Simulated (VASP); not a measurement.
# BeSi11N15 (a cell with a defect) in VASP: single point with PBE0

Aim: the single point of BeSi11N15 (a cell with a defect) with PBE0.

Everything below comes from runs of VASP 6.6.1. Logs are shortened: lines on timing, memory, paths and dates and some standing lists are left out, and cuts for length are marked.

### 1 The cell of the first run

The cell holds a defect, 27 atoms: a = 7.663 Å, b = 7.663 Å, c = 5.852 Å, α = 90.00°, β = 90.00°, γ = 120.00°.

### 2 Single point, PBE0, collinear spin

POSCAR

```
BeSi11N15
1.0
    7.6633883300      0.0000000000      0.0000000000
   -3.8316941700      6.6366889800      0.0000000000
    0.0000000000      0.0000000000      5.8522780000
Si N Be
11 15 1
Direct
    0.2331379200      0.8247602600      0.3849499100
    0.4009267500      0.2294803600      0.1253541100
    0.8296491300      0.6059832600      0.1253446500
    0.1812489600      0.4000866900      0.3743596500
    0.5960266000      0.7734623400      0.3756730800
    0.7751701400      0.1777391300      0.1253458100
    0.2331389400      0.8247732900      0.8657273700
    0.8266710400      0.6008161200      0.6253436500
    0.1812464300      0.4000958400      0.8763386200
    0.5960261400      0.7734632200      0.8750170300
    0.7773666500      0.1793583200      0.6253462900
    0.3349806600      0.6651869500      0.3766262500
    0.6710240400      0.3398347300      0.1253431900
    0.9675323100      0.6733959900      0.3780018300
    0.3028317600      0.9678657900      0.1253432900
    0.6791842600      0.7164270400      0.1253447500
    0.3366273500      0.2989263400      0.3749148500
    0.0344152000      0.3309213600      0.1253501300
    0.7015481300      0.0370998700      0.3764318100
    0.3349796900      0.6651962600      0.8740567900
    0.9675329800      0.6734039500      0.8726860700
    0.6681596000      1.3354401800      0.6253513000
    0.6731467300      0.7090124700      0.6253446800
    0.3366240600      0.2989335000      0.8757976100
    0.0381496700      0.3295787000      0.6253475900
    0.7015513200      0.0370990400      0.8742605100
    0.4240587500      0.2857322100      0.6253642300
```

INCAR.step1

```
SYSTEM = BeSi11N15
ALGO     = Normal         ! electronic algorithm
EDIFF    = 1E-5           ! SCF threshold, eV
ENCUT    = 520            ! plane-wave cutoff, eV
GGA      = PE             ! functional
GGA_COMPAT= .False.      
ISIF     = 2              ! what is computed and relaxed
ISMEAR   = -1             ! smearing method
ISPIN    = 2              ! spin polarisation
LASPH    = .True.         ! aspherical terms in the spheres
LORBIT   = 11             ! projections on sites
LREAL    = .False.        ! projectors in reciprocal space
LWAVE    = .True.         ! write WAVECAR
MAGMOM   = 0 0 0 0 0 0 0 0 0 0 0 0 0.27 0 0 0 0.01 0 0 0 0 0.51 0 0.01 0 0 0 ! initial moments
NBANDS   = 84             ! bands
NELM     = 200            ! most SCF steps
NUPDOWN  = 1.0            ! fixed moment
PREC     = Accurate       ! precision mode
SIGMA    = 0.01           ! smearing width, eV
```

INCAR.step2

```
SYSTEM = BeSi11N15
AEXX     = 0.25           ! exact-exchange fraction
ALGO     = Normal         ! electronic algorithm
EDIFF    = 1E-6           ! SCF threshold, eV
ENCUT    = 520            ! plane-wave cutoff, eV
GGA      = PE             ! functional
GGA_COMPAT= .False.      
ISIF     = 2              ! what is computed and relaxed
ISMEAR   = -1             ! smearing method
ISPIN    = 2              ! spin polarisation
ISTART   = 1            
LASPH    = .True.         ! aspherical terms in the spheres
LCHARG   = .True.         ! write CHGCAR
LELF     = .True.         ! ELF
LHFCALC  = .True.         ! exact exchange
LORBIT   = 11             ! projections on sites
LREAL    = .False.        ! projectors in reciprocal space
LVHAR    = .True.       
LWAVE    = .False.        ! write WAVECAR
MAGMOM   = 0 0 0 0 0 0 0 0 0 0 0 0 0.27 0 0 0 0.01 0 0 0 0 0.51 0 0.01 0 0 0 ! initial moments
NBANDS   = 84             ! bands
NELM     = 200            ! most SCF steps
NUPDOWN  = 1.0            ! fixed moment
PREC     = Accurate       ! precision mode
PRECFOCK = Fast         
SIGMA    = 0.01           ! smearing width, eV
```

KPOINTS

```
k-points
0
Gamma
  1 1 1
  0 0 0
```

Potentials or basis: VASP PAW PBE potentials, release 64 (Si, N, Be).

The run is started by

```bash
> cat potpaw_PBE.64/Si/POTCAR potpaw_PBE.64/N/POTCAR potpaw_PBE.64/Be/POTCAR > POTCAR
> cp INCAR.step1 INCAR
> mpirun -np 1 vasp_gam > vasp.out
> cp INCAR.step2 INCAR
> mpirun -np 1 vasp_gam > vasp.out
```

OUTCAR:

```text
SYSTEM = BeSi11N15
   AEXX = 0.25
   EDIFF = 1E-6
   ENCUT = 520
   GGA = PE
   ISIF = 2
   ISMEAR = -1
   ISPIN = 2
   ISTART = 1
   LASPH = .True.
   LHFCALC = .True.
   LORBIT = 11
   LREAL = .False.
   NELM = 200
   NUPDOWN = 1.0
   PREC = Accurate
   PRECFOCK = Fast

 ion  position               nearest neighbor table
   1  0.233  0.825  0.385-  12 1.75  14 1.77  15 1.79   7 2.81   5 3.00   7 3.04   8 3.05   4 3.08
                             3 3.08   2 3.10
   2  0.401  0.229  0.125-  17 1.71  24 1.71  15 1.75  13 1.80   4 2.98   9 2.98   6 3.09   1 3.10
                             7 3.10   3 3.10
   3  0.830  0.606  0.125-  16 1.74  14 1.74  21 1.74  13 1.78   8 2.93   8 2.93   5 3.05  10 3.05
                             1 3.08   7 3.08   6 3.09   2 3.10
   4  0.181  0.400  0.374-  17 1.72  25 1.75  18 1.75  12 1.77   9 2.91   9 2.94   2 2.98   5 3.03
                            11 3.06   6 3.07   1 3.08
   5  0.596  0.773  0.376-  23 1.74  16 1.74  12 1.74  19 1.76  10 2.92  10 2.93   1 3.00   4 3.03
                             3 3.05   8 3.06   6 3.06  11 3.07
   6  0.775  0.178  0.125-  18 1.73  26 1.74  19 1.74  13 1.78  11 2.93  11 2.93  10 3.06   5 3.06
                             9 3.07   4 3.07   2 3.09   3 3.09
   7  0.233  0.825  0.866-  20 1.75  21 1.77  15 1.79   1 2.81  10 3.00   1 3.04   8 3.05   9 3.08
                             3 3.08   2 3.10
   8  0.827  0.601  0.625-  14 1.72  21 1.72  23 1.75  22 1.77   3 2.93   3 2.93   7 3.05   1 3.05
                             5 3.06  10 3.06  11 3.06
   9  0.181  0.400  0.876-  24 1.72  25 1.75  18 1.75  20 1.77   4 2.91   4 2.94   2 2.98  10 3.03
[... 7 lines left out ...]
  14  0.968  0.673  0.378-   8 1.72   3 1.74   1 1.77
  15  0.303  0.968  0.125-   2 1.75   7 1.79   1 1.79
  16  0.679  0.716  0.125-   3 1.74   5 1.74  10 1.74
  17  0.337  0.299  0.375-  27 1.64   2 1.71   4 1.72
[... 8 lines left out ...]
  26  0.702  0.037  0.874-  11 1.74   6 1.74  10 1.76
  27  0.424  0.286  0.625-  24 1.64  17 1.64  22 1.71

  LATTYP: Found a hexagonal cell.
 ALAT       =     7.6633883300
 C/A-ratio  =     0.7636671597

  Lattice vectors:

 A1 = (   7.6633883300,   0.0000000000,   0.0000000000)
 A2 = (  -3.8316941700,   6.6366889800,   0.0000000000)
 A3 = (   0.0000000000,   0.0000000000,   5.8522780000)

Analysis of symmetry for initial positions (statically):
=====================================================================
 Subroutine PRICEL returns:
 Original cell was already a primitive cell.

 Routine SETGRP: Setting up the symmetry group for a
 hexagonal supercell.

 Subroutine GETGRP returns: Found  1 space group operations
 (whereof  1 operations were pure point group operations)
 out of a pool of 24 trial point group operations.

The static configuration has the point symmetry C_1 .

Analysis of symmetry for dynamics (positions and initial velocities):
=====================================================================
 Subroutine PRICEL returns:
 Original cell was already a primitive cell.

 Routine SETGRP: Setting up the symmetry group for a
 hexagonal supercell.

 Subroutine GETGRP returns: Found  1 space group operations
 (whereof  1 operations were pure point group operations)
 out of a pool of 24 trial point group operations.

The dynamic configuration has the point symmetry C_1 .

Analysis of structural, dynamic, and magnetic symmetry:
=====================================================================
 Subroutine PRICEL returns:
 Original cell was already a primitive cell.

 Routine SETGRP: Setting up the symmetry group for a
 hexagonal supercell.

 Subroutine GETGRP returns: Found  1 space group operations
 (whereof  1 operations were pure point group operations)
 out of a pool of 24 trial point group operations.
[... 122 lines left out ...]
   LNONCOLLINEAR =      F non collinear calculations
   LSORBIT =      F    spin-orbit coupling
   LASPH  =      T    aspherical Exc in radial PAW
   ENCUT  =  520.0 eV  38.22 Ry    6.18 a.u.  14.25 14.25 10.88*2*pi/ulx,y,z
   NELM   =    200;   NELMIN=  2; NELMDL=  0     # of ELM steps
   EDIFF  = 0.1E-05   stopping-criterion for ELM
   LREAL  =      F    real-space projection
   EDIFFG = 0.1E-04   stopping-criterion for IOM
   NSW    =      0    number of steps for IOM
   IBRION =     -1    ionic relax: 0-MD 1-quasi-New 2-CG
   NFREE  =      0    steps in history (QN), initial steepest desc. (CG)
   ISIF   =      2    stress and relaxation
   ISYM   =      3    0-nonsym 1-usesym 2-fastsym
   POTIM  = 0.5000    time-step for ionic-motion
   TEBEG  =    0.0;   TEEND  =   0.0 temperature during run
   PSTRESS=    0.0 pullay stress
   NELECT =     121.0000    total number of electrons
   NUPDOWN=       1.0000    fix difference up-down
   EMIN   =  10.00;   EMAX   =-10.00  energy-range for DOS
   EFERMI =   0.00;   METHOD = LEGACY
   ISMEAR =    -1;   SIGMA  =   0.01  broadening in eV -4-tet -1-fermi 0-gaus
   EFERMI_NEDOS =   21; number of points for ismear=-14 and -15
   IALGO  =     38    algorithm
   IMIX   =      1    mixing-type and parameters
     AMIX     =   0.40;   BMIX     =  1.00
     AMIX_MAG =   1.60;   BMIX_MAG =  1.00
  volume/ion in A,a.u.               =      11.02        74.39
  Fermi-wavevector in a.u.,A,eV,Ry     =   1.212749  2.291763 20.010902  1.470760
  Thomas-Fermi vector in A             =   2.348223
   LORBIT       =     11    0 simple, 1 ext, 2 COOP (PROOUT), +10 PAW based schemes
   GGA     = PE    functional components
   LHFCALC =     T    Hartree Fock is set to
   PRECFOCK=fast      Normal, Fast or Accurate (Low or Medium for compatibility)
   ENCUT4O =  -1.0   cutoff for four orbital integrals eV
   NKREDX  =     1    reduce k-point grid by
   NKREDY  =     1    reduce k-point grid by
   NKREDZ  =     1    reduce k-point grid by
   AEXX    =    0.2500 exact exchange contribution
   HFSCREEN=    0.0000 screening length (either q_TF or 0.3 A-1)
   HFSCREENC=   0.0000 screening length for correlation (either q_TF or 0.3 A-1)
   ENCUTFOCK=  -1.0 apply spherical cutoff to Coloumb kernel
   IVDW    =     0    specifies the selected vdW correction
   LEPSILON=     F    determine dielectric tensor
   LRPA    =     F    only Hartree local field effects (RPA)
 spin polarized calculation
  energy-cutoff  :      520.00
  volume of cell :      297.64
 maximum number of plane-waves:      3980
 NGX is ok and might be reduce to    60
  NGX = 30; NGY = 30; NGZ = 24

 number of electron     120.9999992 magnetization       0.9999999

 Free energy of the ion-electron system (eV)
  ---------------------------------------------------
  ext. energy  EPLUGINS =         0.00000000
  ---------------------------------------------------
  free energy    TOTEN  =      -269.44710016 eV

  energy without entropy =     -269.44710016  energy(sigma->0) =     -269.44710016

 E-fermi :   4.6536     XC(G=0):  -8.2381

 val. band max:        4.3064061323   @ k =   0.0000   0.0000   0.0000
 cond. band min:       7.2175205529   @ k =   0.0000   0.0000   0.0000
 fundamental gap:      2.9111144207
 Fermi energy:         4.5476665805

 spin component 1

 k-point     1 :       0.0000    0.0000    0.0000
  band No.  band energies     occupation
      1     -14.9416      1.00000
      2     -13.5501      1.00000
      3     -13.1749      1.00000
      4     -13.0040      1.00000
      5     -12.7244      1.00000
      6     -12.3940      1.00000
[... 64 lines left out ...]
     71      12.4209      0.00000
     72      12.7608      0.00000
 Fermi energy:         4.6535934677

 spin component 2

 k-point     1 :       0.0000    0.0000    0.0000
  band No.  band energies     occupation
      1     -14.8515      1.00000
      2     -13.5443      1.00000
      3     -13.1421      1.00000
      4     -12.7277      1.00000
      5     -12.4573      1.00000
      6     -12.3846      1.00000
[... 64 lines left out ...]
     71      12.4811      0.00000
     72      12.7749      0.00000
 [bands above 72 left out]

------------------------ aborting loop because EDIFF is reached ----------------------------------------

  FORCE on cell =-STRESS in cart. coord.  units (eV):
  Direction    XX          YY          ZZ          XY          YZ          ZX
  --------------------------------------------------------------------------------------
  -------------------------------------------------------------------------------------
  Total      -15.4262622    -17.3172172     -9.8385222     -0.2206954      0.0007834     -0.0003507
  in kB      -83.0374575    -93.2162096    -52.9594181     -1.1879729      0.0042168     -0.0018878
  external PRESSURE =     -76.4043618 kB  Pullay stress =       0.0000000 kB

 VOLUME and BASIS-vectors are now :
 -----------------------------------------------------------------------------
  energy-cutoff  :      520.00
  volume of cell :      297.64
      direct lattice vectors                 reciprocal lattice vectors
     7.663388330  0.000000000  0.000000000     0.130490582  0.075338772  0.000000000
    -3.831694170  6.636688980  0.000000000     0.000000000  0.150677545  0.000000000
     0.000000000  0.000000000  5.852278000     0.000000000  0.000000000  0.170873632

 POSITION                                       TOTAL-FORCE (eV/Angst)
 -----------------------------------------------------------------------------------
     -1.37360      5.47368      2.25283         0.153845     -0.345198     -0.213318
      2.19316      1.52299      0.73361        -0.087688      0.047215     -0.000221
      4.03598      4.02172      0.73355        -0.027651     -0.002650     -0.000231
     -0.14403      2.65525      2.19086         0.083950      0.165436     -0.016806
      1.60391      5.13323      2.19854        -0.183089     -0.083894     -0.023179
      5.25939      1.17960      0.73356         0.025255      0.050242      0.000119
[... 19 lines left out ...]
      5.23411      0.24621      5.11642         0.010434      0.150364     -0.052696
      2.15489      1.89632      3.65981        -0.343370     -0.038345     -0.000786
 -----------------------------------------------------------------------------------
    total drift:                               -0.002236     -0.002954     -0.001521

  FREE ENERGIE OF THE ION-ELECTRON SYSTEM (eV)
  ---------------------------------------------------
  free  energy   TOTEN  =      -269.4471001638 eV

  energy  without entropy=     -269.4471001638  energy(sigma->0) =     -269.44710016

 total charge

# of ion       s       p       d       tot
------------------------------------------
    1        0.725   0.867   0.000   1.593
    2        0.677   0.975   0.000   1.651
    3        0.670   0.962   0.000   1.632
    4        0.674   0.970   0.000   1.644
    5        0.672   0.967   0.000   1.639
    6        0.671   0.966   0.000   1.637
[... 19 lines left out ...]
   26        1.206   2.750   0.000   3.956
   27        0.434   0.798   0.000   1.232
--------------------------------------------------
tot         26.187  51.997   0.000  78.185

 magnetization (x)

# of ion       s       p       d       tot
------------------------------------------
    1       -0.000  -0.001   0.000  -0.001
    2       -0.001  -0.003   0.000  -0.005
    3       -0.001  -0.003   0.000  -0.004
    4       -0.000  -0.000   0.000  -0.000
    5       -0.000  -0.000   0.000  -0.001
    6       -0.001  -0.002   0.000  -0.004
[... 19 lines left out ...]
   26       -0.000   0.004   0.000   0.004
   27       -0.003  -0.009   0.000  -0.012
--------------------------------------------------
tot          0.012   0.707   0.000   0.720
```

Wall time 11 min (1 thread of Intel Xeon 8259CL, shared host); peak memory 0.59 GiB.

Results:

```yaml
Free_energy: -269.4471 eV
Pressure: -7.6 GPa
Largest_force: 0.568 eV/Å
Net_moment: 1.00 μB per cell
Site_moments: Si -0.00, -0.01 (each value once); N +0.00, +0.25, -0.00, +0.01, +0.48 (each value once); Be -0.01 μB
Valence_electrons_inside_the_program's_atomic_spheres: Si 1.59, 1.65, 1.63, 1.64, 1.66 (each value once); N 3.94, 3.87, 3.96, 3.97, 3.80 (each value once); Be 1.23
```

Forces in eV/Å, atoms in the order of the input:
```
Si   0.154 -0.345 -0.213
Si  -0.088  0.047  0.000
Si  -0.028 -0.003  0.000
Si   0.084  0.165 -0.017
Si  -0.183 -0.084 -0.023
Si   0.025  0.050  0.000
Si   0.154 -0.346  0.214
Si   0.022  0.567  0.000
Si   0.084  0.165  0.017
Si  -0.183 -0.084  0.023
Si   0.455 -0.331  0.000
N    0.017  0.063  0.011
N    0.103 -0.034  0.000
N   -0.124 -0.090  0.063
N   -0.049  0.060  0.000
N    0.014  0.003  0.000
N   -0.046  0.026 -0.167
N    0.029 -0.056  0.000
N    0.010  0.150  0.053
N    0.017  0.063 -0.011
N   -0.124 -0.090 -0.063
N    0.080  0.062  0.000
N    0.081 -0.041  0.000
N   -0.046  0.026  0.167
N   -0.127 -0.058  0.000
N    0.010  0.150 -0.053
Be  -0.343 -0.038 -0.001
```

Caveat: the k points lie up to 1.07 Å⁻¹ apart; the PAW data sets were made with another functional, which shifts forces and pressure a little; the total moment is fixed, so each spin has its own Fermi level.
